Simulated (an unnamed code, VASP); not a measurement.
**Two plane-wave programs on Zr3Ti**

```
Zr Ti
1.0
    -2.21047    2.21047    4.44876
     2.21047   -2.21047    4.44876
     2.21047    2.21047   -4.44876
Zr Ti
3 1
Direct
  0.50000 0.50000 0.00000
  0.25000 0.75000 0.50000
  0.75000 0.25000 0.50000
  0.00000 0.00000 0.00000
```

Alike in both runs: functional PBE; k mesh 6 × 6 × 6; occupations gaussian, width 0.1 eV; no spin polarisation.

The unnamed code relaxed the structure, and its values are those at the end. VASP's run is a single point on that final structure, the one shown.

```csv
,VASP,unnamed code
version,VASP 6.6.1,unnamed code
potentials or method,"VASP PAW PBE potentials, release 64 (Zr_sv, Ti_sv)","scalar-relativistic, plane waves, PAW"
plane-wave cutoff (eV),520,420
valence electrons in the cell,48,48
```

```csv
,VASP,unnamed code,unnamed code less VASP
gap on the k mesh at the Fermi level (eV),none,none,-
pressure (GPa),0.0,0.0,0.00
```

A gap of «none» marks a metal or a gap that the smearing closes.

How long it took:

- unnamed code: 41 s of wall time on 1 thread of an Intel Xeon Platinum 8488C (Sapphire Rapids), started by `dft run input.yaml --threads 1 --pin off --max-ram 2560MiB --backend cpu --events-out ev --progress --plain --runs-dir out`.

Each time is that of a single run on a host shared with other jobs, which can slow it. The unnamed code's time covers its whole relaxation, of 9 steps. The unnamed code was a development build.
